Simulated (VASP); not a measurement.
# GaN (Cm) in VASP: a series of runs

GaN is run at these levels: r2SCAN; tasks: single point.

Everything below comes from runs of VASP 6.6.1. Logs are shortened: lines on timing, memory, paths and dates and some standing lists are left out, and cuts for length are marked.

**1. The cell of the first run**

The structure is monoclinic, space group Cm (No. 8). The conventional cell has a = 5.508 Å, b = 3.180 Å, c = 10.423 Å, α = 90.00°, β = 97.59°, γ = 90.00°. Ga (site symmetry m) has 4 N at 1.95 to 2.38 Å within 2.6 Å. Within 2.6 Å of Ga (site symmetry m) lie 4 N at 1.94 to 1.95 Å. Ga (site symmetry m) has 4 N at 1.94 to 1.95 Å within 2.6 Å. Ga (site symmetry m) has 4 N at 1.94 to 1.95 Å within 2.6 Å. Within 2.6 Å of N (site symmetry m) lie 4 Ga at 1.95 to 2.38 Å. Within 2.6 Å of N (site symmetry m) lie 4 Ga at 1.94 to 1.95 Å. N (site symmetry m) has 4 Ga at 1.94 to 1.95 Å within 2.6 Å. Within 2.6 Å of N (site symmetry m) lie 4 Ga at 1.94 to 1.95 Å.

**2. Single point, r2SCAN**

POSCAR reads:

```
GaN
1.0
   -3.1799996605      0.0000000000      0.0000000000
   -1.5899998302     -2.7539604900      0.0000000000
   -3.5774996180     -2.0654703675     10.3320000000
Ga N
4 4
Direct
   -0.3463541667     -0.3463541667      0.9062500000
    0.0286458333      0.0286458333      0.4062500000
    0.5494791667      0.5494791667      0.1562500000
    0.1744791667      0.1744791667      0.6562500000
    0.2630208333      0.2630208333      0.0937500000
   -0.1119791667     -0.1119791667      0.5937500000
    0.4088541667      0.4088541667      0.3437500000
    0.0338541667      0.0338541667      0.8437500000
```

INCAR.step1 reads:

```
SYSTEM = GaN
PREC = Accurate
ENCUT = 520
ISMEAR = 0
SIGMA = 0.05
LREAL = .FALSE.
LASPH = .TRUE.
NELM = 100
NBANDS = 46
GGA = PE
ALGO = Normal
EDIFF = 1E-4
LWAVE = .TRUE.
LCHARG = .FALSE.
```

INCAR.step2 reads:

```
SYSTEM = GaN
PREC = Accurate
ENCUT = 520
EDIFF = 1E-6
ISMEAR = 0
SIGMA = 0.05
LREAL = .FALSE.
LASPH = .TRUE.
NELM = 100
ALGO = Normal
ISIF = 2
LWAVE = .FALSE.
LCHARG = .TRUE.
METAGGA = R2SCAN
LMIXTAU = .TRUE.
LELF = .TRUE.
LVHAR = .TRUE.
NBANDS = 46
ISTART = 1
```

KPOINTS reads:

```
regular mesh
0
G
  10 10 3
  0 0 0
```

Potentials or basis: VASP PAW PBE potentials, release 64 (Ga_d, N).

Command:

```console
$ cat potpaw_PBE.64/Ga_d/POTCAR potpaw_PBE.64/N/POTCAR > POTCAR
$ cp INCAR.step1 INCAR
$ mpirun -np 1 vasp_std > vasp.out
$ cp INCAR.step2 INCAR
$ mpirun -np 1 vasp_std > vasp.out
```

OUTCAR:

```text
SYSTEM = GaN
   PREC = Accurate
   ENCUT = 520
   EDIFF = 1E-6
   ISMEAR = 0
   LREAL = .FALSE.
   LASPH = .TRUE.
   NELM = 100
   ISIF = 2
   METAGGA = R2SCAN
   ISTART = 1

 ion  position               nearest neighbor table
   1  0.654  0.654  0.906-   8 1.95   8 1.95   8 1.95   3 2.62
   2  0.029  0.029  0.406-   6 1.94   7 1.95   7 1.95   7 1.95
   3  0.549  0.549  0.156-   7 1.94   5 1.95   5 1.95   5 1.95   1 2.62
   4  0.174  0.174  0.656-   8 1.94   6 1.95   6 1.95   6 1.95
   5  0.263  0.263  0.094-   3 1.95   3 1.95   3 1.95
   6  0.888  0.888  0.594-   2 1.94   4 1.95   4 1.95   4 1.95
   7  0.409  0.409  0.344-   3 1.94   2 1.95   2 1.95   2 1.95
   8  0.034  0.034  0.844-   4 1.94   1 1.95   1 1.95   1 1.95

  LATTYP: Found a base centered monoclinic cell.
 ALAT       =     5.5079209800
 B/A-ratio  =     0.5773502692
 C/A-ratio  =     1.8924297494
 COS(beta)  =    -0.1321053001

  Lattice vectors:

 A1 = (  -3.1799996605,  -0.0000000000,   0.0000000000)
 A2 = (  -1.5899998302,  -2.7539604900,   0.0000000000)
 A3 = (   1.1924998727,   0.6884901225,  10.3320000000)

Analysis of symmetry for initial positions (statically):
=====================================================================
 Subroutine PRICEL returns:
 Original cell was already a primitive cell.

 Routine SETGRP: Setting up the symmetry group for a
 base centered monoclinic supercell.

 Subroutine GETGRP returns: Found  2 space group operations
 (whereof  2 operations were pure point group operations)
 out of a pool of  4 trial point group operations.

The static configuration has the point symmetry C_1h.

Analysis of symmetry for dynamics (positions and initial velocities):
=====================================================================
 Subroutine PRICEL returns:
 Original cell was already a primitive cell.

 Routine SETGRP: Setting up the symmetry group for a
 base centered monoclinic supercell.

 Subroutine GETGRP returns: Found  2 space group operations
 (whereof  2 operations were pure point group operations)
 out of a pool of  4 trial point group operations.

The dynamic configuration has the point symmetry C_1h.

 Subroutine INISYM returns: Found  2 space group operations
 (whereof  2 operations are pure point group operations),
 and found     1 'primitive' translations

----------------------------------------------------------------------------------------

                                     Primitive cell

  volume of cell :      90.4835

  direct lattice vectors                    reciprocal lattice vectors
    -3.179999661  0.000000000  0.000000000    -0.314465442  0.181556708 -0.072590012
    -1.589999830 -2.753960490  0.000000000     0.000000000 -0.363113416 -0.072590012
    -3.577499618 -2.065470368 10.332000000     0.000000000  0.000000000  0.096786682

  length of vectors
     3.179999661  3.179999660 11.127214178     0.370298072  0.370298072  0.096786682

  position of ions in fractional coordinates (direct lattice)
     0.653645833  0.653645833  0.906250000
     0.028645833  0.028645833  0.406250000
     0.549479167  0.549479167  0.156250000
     0.174479167  0.174479167  0.656250000
     0.263020833  0.263020833  0.093750000
     0.888020833  0.888020833  0.593750000
     0.408854167  0.408854167  0.343750000
     0.033854167  0.033854167  0.843750000

  ion indices of the primitive-cell ions
   primitive index   ion index
                 1           1
                 2           2
                 3           3
                 4           4
                 5           5
                 6           6
                 7           7
                 8           8

----------------------------------------------------------------------------------------

 KPOINTS: regular mesh

Automatic generation of k-mesh.
 Grid dimensions read from file:
 generate k-points for:   10   10    3

 Generating k-lattice:

  Cartesian coordinates                     Fractional coordinates (reciprocal lattice)
    -0.031446544  0.018155671 -0.007259001     0.100000000 -0.000000000 -0.000000000
     0.000000000 -0.036311342 -0.007259001     0.000000000  0.100000000  0.000000000
     0.000000000  0.000000000  0.032262227     0.000000000  0.000000000  0.333333333

  Length of vectors
     0.037029807  0.037029807  0.032262227

  Shift w.r.t. Gamma in fractional coordinates (k-lattice)
     0.000000000  0.000000000  0.000000000

 Subroutine IBZKPT returns following result:
 ===========================================

 Found     86 irreducible k-points:

 Following reciprocal coordinates:
            Coordinates               Weight
  0.000000  0.000000  0.000000      1.000000
  0.100000 -0.000000  0.000000      4.000000
  0.200000 -0.000000  0.000000      4.000000
  0.300000 -0.000000 -0.000000      4.000000
  0.400000 -0.000000  0.000000      4.000000
  0.500000 -0.000000  0.000000      2.000000
[... 16 lines left out ...]
  0.300000  0.300000 -0.000000      2.000000
  0.400000  0.300000  0.000000      4.000000
 [... further k-points ...]
   k-points           NKPTS =     86   k-points in BZ     NKDIM =     86   number of bands    NBANDS=     46
   number of dos      NEDOS =    301   number of ions     NIONS =      8
   total plane-waves  NPLWV =  48384
   dimension x,y,z NGX =    24 NGY =   24 NGZ =   84
   dimension x,y,z NGXF=    48 NGYF=   48 NGZF=  168
   ions per type =               4   4
   NGX,Y,Z   is equivalent  to a cutoff of  12.55, 12.55, 12.55 a.u.
   NGXF,Y,Z  is equivalent  to a cutoff of  25.09, 25.09, 25.10 a.u.
 SYSTEM =  GaN
   PREC   = accura    normal or accurate (medium, high low for compatibility)
   ISTART =      1    job   : 0-new  1-cont  2-samecut
   ICHARG =      0    charge: 1-file 2-atom 10-const
   ISPIN  =      1    spin polarized calculation?
   LNONCOLLINEAR =      F non collinear calculations
   LSORBIT =      F    spin-orbit coupling
   LASPH  =      T    aspherical Exc in radial PAW
   ENCUT  =  520.0 eV  38.22 Ry    6.18 a.u.   5.91  5.91 20.69*2*pi/ulx,y,z
   NELM   =    100;   NELMIN=  2; NELMDL=  0     # of ELM steps
   EDIFF  = 0.1E-05   stopping-criterion for ELM
   LREAL  =      F    real-space projection
   EDIFFG = 0.1E-04   stopping-criterion for IOM
   NSW    =      0    number of steps for IOM
   IBRION =     -1    ionic relax: 0-MD 1-quasi-New 2-CG
   NFREE  =      0    steps in history (QN), initial steepest desc. (CG)
   ISIF   =      2    stress and relaxation
   ISYM   =      2    0-nonsym 1-usesym 2-fastsym
   POTIM  = 0.5000    time-step for ionic-motion
   TEBEG  =    0.0;   TEEND  =   0.0 temperature during run
   PSTRESS=    0.0 pullay stress
   NELECT =      72.0000    total number of electrons
   NUPDOWN=      -1.0000    fix difference up-down
   EMIN   =  10.00;   EMAX   =-10.00  energy-range for DOS
   EFERMI =   0.00;   METHOD = LEGACY
   ISMEAR =     0;   SIGMA  =   0.05  broadening in eV -4-tet -1-fermi 0-gaus
   EFERMI_NEDOS =   21; number of points for ismear=-14 and -15
   IALGO  =     38    algorithm
   IMIX   =      4    mixing-type and parameters
     AMIX     =   0.40;   BMIX     =  1.00
     AMIX_MAG =   1.60;   BMIX_MAG =  1.00
  volume/ion in A,a.u.               =      11.31        76.33
  Fermi-wavevector in a.u.,A,eV,Ry     =   1.517036  2.866783 31.312431  2.301399
  Thomas-Fermi vector in A             =   2.626346
   LORBIT       =      0    0 simple, 1 ext, 2 COOP (PROOUT), +10 PAW based schemes
   METAGGA = R2SCAN    functional components
   LHFCALC =     F    Hartree Fock is set to
   AEXX    =    0.0000 exact exchange contribution
   IVDW    =     0    specifies the selected vdW correction
   LEPSILON=     F    determine dielectric tensor
   LRPA    =     F    only Hartree local field effects (RPA)
 non-spin polarized calculation
 Gauss-broadening in eV      SIGMA  =   0.05
  energy-cutoff  :      520.00
  volume of cell :       90.48
 maximum number of plane-waves:      2455
   NGX = 11   NGY = 11   NGZ = 41

 number of electron      71.9999990 magnetization

 Free energy of the ion-electron system (eV)
  ---------------------------------------------------
  ext. energy  EPLUGINS =         0.00000000
  ---------------------------------------------------
  free energy    TOTEN  =       -86.35367154 eV

  energy without entropy =      -86.35367154  energy(sigma->0) =      -86.35367154

 E-fermi :   5.6152     XC(G=0): -12.7332

 val. band max:        5.3447487898   @ k =   0.0000   0.0000   0.0000
 cond. band min:       7.0909257176   @ k =   0.0000   0.0000   0.0000
 fundamental gap:      1.7461769278
 Fermi energy:         5.6151852836

 k-point     1 :       0.0000    0.0000    0.0000
  band No.  band energies     occupation
      1     -11.7158      2.00000
      2     -11.1812      2.00000
      3     -10.9441      2.00000
      4     -10.3991      2.00000
      5      -9.2023      2.00000
      6      -9.1471      2.00000
[... 38 lines left out ...]
     45      15.7537      0.00000
     46      16.1921      0.00000

 k-point     2 :       0.1000   -0.0000    0.0000
  band No.  band energies     occupation
      1     -11.6173      2.00000
      2     -11.1301      2.00000
      3     -10.8729      2.00000
      4     -10.3652      2.00000
      5      -9.2076      2.00000
      6      -9.1431      2.00000
[... 38 lines left out ...]
     45      15.7637      0.00000
     46      16.0017      0.00000

 k-point     3 :       0.2000   -0.0000    0.0000
  band No.  band energies     occupation
      1     -11.3670      2.00000
      2     -10.9896      2.00000
      3     -10.7175      2.00000
      4     -10.2767      2.00000
      5      -9.1965      2.00000
      6      -9.1187      2.00000
[... 38 lines left out ...]
     45      15.0358      0.00000
     46      16.0748      0.00000

 k-point     4 :       0.3000   -0.0000   -0.0000
  band No.  band energies     occupation
      1     -11.0985      2.00000
      2     -10.8151      2.00000
      3     -10.5712      2.00000
      4     -10.1671      2.00000
      5      -9.1665      2.00000
      6      -9.0990      2.00000
[... 920 lines left out ...]
     45      14.4038      0.00000
     46      15.3736      0.00000

 k-point    23 :       0.3000    0.3000   -0.0000
  band No.  band energies     occupation
      1     -11.0812      2.00000
      2     -10.8225      2.00000
      3     -10.5688      2.00000
      4     -10.1798      2.00000
      5      -9.1963      2.00000
      6      -9.1448      2.00000
[... 38 lines left out ...]
     45      15.7070      0.00000
     46      16.1046      0.00000

 k-point    24 :       0.4000    0.3000    0.0000
  band No.  band energies     occupation
      1     -10.9703      2.00000
      2     -10.7174      2.00000
      3     -10.5033      2.00000
      4     -10.1233      2.00000
      5      -9.1876      2.00000
      6      -9.1344      2.00000
[... 38 lines left out ...]
     45      15.4691      0.00000
     46      15.7570      0.00000

 [... further k-points ...]
[... 5 lines left out ...]
  --------------------------------------------------------------------------------------
  -------------------------------------------------------------------------------------
  Total       -1.7584908     -0.2618141      2.8808067     -1.2961600     -0.9740346     -1.6870776
  in kB      -31.1373390     -4.6359041     51.0100238    -22.9509159    -17.2470879    -29.8728359
  external PRESSURE =       5.0789269 kB  Pullay stress =       0.0000000 kB

 VOLUME and BASIS-vectors are now :
 -----------------------------------------------------------------------------
  energy-cutoff  :      520.00
  volume of cell :       90.48
      direct lattice vectors                 reciprocal lattice vectors
    -3.179999661  0.000000000  0.000000000    -0.314465442  0.181556708 -0.072590012
    -1.589999830 -2.753960490  0.000000000     0.000000000 -0.363113416 -0.072590012
    -3.577499618 -2.065470368 10.332000000     0.000000000  0.000000000  0.096786682

 POSITION                                       TOTAL-FORCE (eV/Angst)
 -----------------------------------------------------------------------------------
     -6.36000     -3.67195      9.36338         0.846105      0.488499     -0.140922
     -1.59000     -0.91799      4.19738        -0.011853     -0.006843     -0.383152
     -3.18000     -1.83597      1.61438        -0.331054     -0.191134      0.605004
     -3.18000     -1.83597      6.78038         0.000134      0.000078     -0.375506
     -1.59000     -0.91799      0.96863        -0.435791     -0.251604     -0.743277
     -6.36000     -3.67195      6.13463        -0.008376     -0.004836      0.331573
     -3.18000     -1.83597      3.55163        -0.004138     -0.002389      0.404610
     -3.18000     -1.83597      8.71762        -0.055026     -0.031770      0.301671
 -----------------------------------------------------------------------------------
    total drift:                               -0.010347     -0.005974      0.038376

  FREE ENERGIE OF THE ION-ELECTRON SYSTEM (eV)
  ---------------------------------------------------
  free  energy   TOTEN  =       -86.3536715403 eV

  energy  without entropy=      -86.3536715403  energy(sigma->0) =      -86.35367154
```

Run time: 14 min. Hardware: 1 thread of Intel Xeon Platinum 8488C (Sapphire Rapids), shared host; peak memory 0.39 GiB.

What came out:

| Item | Value |
| --- | --- |
| Free energy | -86.3537 eV |
| Pressure | 0.5 GPa |
| Largest force | 0.987 eV/Å |
| Band gap on the k mesh | 1.75 eV, direct |

Forces on the atoms (eV/Å):
```
Ga   0.846  0.488 -0.141
Ga  -0.012 -0.007 -0.383
Ga  -0.331 -0.191  0.605
Ga   0.000  0.000 -0.376
N   -0.436 -0.252 -0.743
N   -0.008 -0.005  0.332
N   -0.004 -0.002  0.405
N   -0.055 -0.032  0.302
```

Caveat: the PAW data sets were made with another functional, which shifts forces and pressure a little. r2SCAN opens gaps a little over a GGA but as a rule still falls short of measured ones.

**3. Single point, r2SCAN**

POSCAR reads:

```
GaN
1.0
   -3.1799996605      0.0000000000      0.0000000000
   -1.5899998302     -2.7539604900      0.0000000000
   -0.3973409576     -0.2294049088     10.3320000000
Ga N
4 4
Direct
    0.2578427083      0.2578427083      0.9062500000
    0.2994927083      0.2994927083      0.4062500000
    0.6536510417      0.6536510417      0.1562500000
    0.6120010417      0.6120010417      0.6562500000
    0.3255239583      0.3255239583      0.0937500000
    0.2838739583      0.2838739583      0.5937500000
    0.6380322917      0.6380322917      0.3437500000
    0.5963822917      0.5963822917      0.8437500000
```

INCAR.step1 reads:

```
SYSTEM = GaN
ALGO     = Normal         ! electronic algorithm
EDIFF    = 1E-4           ! SCF threshold, eV
ENCUT    = 520            ! plane-wave cutoff, eV
GGA      = PE             ! functional
ISMEAR   = 0              ! smearing method
LASPH    = .True.         ! aspherical terms in the spheres
LCHARG   = .False.        ! write CHGCAR
LREAL    = .False.        ! projectors in reciprocal space
LWAVE    = .True.         ! write WAVECAR
NBANDS   = 46             ! bands
NELM     = 80             ! most SCF steps
PREC     = Accurate       ! precision mode
SIGMA    = 0.05           ! smearing width, eV
```

INCAR.step2 reads:

```
SYSTEM = GaN
ALGO     = Normal         ! electronic algorithm
EDIFF    = 1E-7           ! SCF threshold, eV
ENCUT    = 520            ! plane-wave cutoff, eV
ISIF     = 2              ! what is computed and relaxed
ISMEAR   = 0              ! smearing method
ISTART   = 1            
LASPH    = .True.         ! aspherical terms in the spheres
LCHARG   = .True.         ! write CHGCAR
LELF     = .True.         ! ELF
LMIXTAU  = .True.       
LREAL    = .False.        ! projectors in reciprocal space
LVHAR    = .True.       
LWAVE    = .False.        ! write WAVECAR
METAGGA  = R2SCAN         ! meta-GGA
NBANDS   = 46             ! bands
NELM     = 80             ! most SCF steps
PREC     = Accurate       ! precision mode
SIGMA    = 0.05           ! smearing width, eV
```

KPOINTS reads:

```
k-points
0
Gamma
  10 10 3
  0 0 0
```

Potentials or basis: VASP PAW PBE potentials, release 64 (Ga_d, N).

Command:

```console
$ cat potpaw_PBE.64/Ga_d/POTCAR potpaw_PBE.64/N/POTCAR > POTCAR
$ cp INCAR.step1 INCAR
$ mpirun -np 1 vasp_std > vasp.out
$ cp INCAR.step2 INCAR
$ mpirun -np 1 vasp_std > vasp.out
```

It took 13 min on 1 thread of Intel Xeon Platinum 8488C (Sapphire Rapids), shared host; peak memory 0.39 GiB.

The run converged. Its results:

* Free energy: -87.4283 eV
* Pressure: 1.7 GPa
* Largest force: 0.843 eV/Å
* Band gap on the k mesh: 2.16 eV, direct

Forces in eV/Å, atoms in the order of the input:
```
Ga  -0.503 -0.291  0.186
Ga   0.001  0.001 -0.176
Ga   0.036  0.021 -0.047
Ga  -0.046 -0.026 -0.192
N    0.707  0.408 -0.210
N   -0.006 -0.003  0.173
N    0.044  0.025  0.188
N   -0.232 -0.134  0.080
```

Stress tensor (GPa, compression positive):
```
0.97 0.06 3.56
0.06 0.89 2.05
3.56 2.05 3.24
```

Levels at points of the mesh, in eV from the valence-band top:
| k point | band 34 | band 35 | band 36 | band 37 | band 38 | band 39 |
| --- | --- | --- | --- | --- | --- | --- |
| (0.00, 0.00, 0.00) | -0.27 | -0.18 | 0.00 | 2.16 | 4.54 | 4.64 |
| (0.50, 0.00, 0.00) | -2.10 | -1.88 | -1.16 | 4.66 | 4.80 | 5.53 |
| (0.50, 0.50, 0.00) | -2.14 | -1.67 | -1.17 | 4.36 | 4.66 | 5.35 |

Caveat: the PAW data sets were made with another functional, which shifts forces and pressure a little. r2SCAN opens gaps a little over a GGA but as a rule still falls short of measured ones.

[end of part 1 of 2]
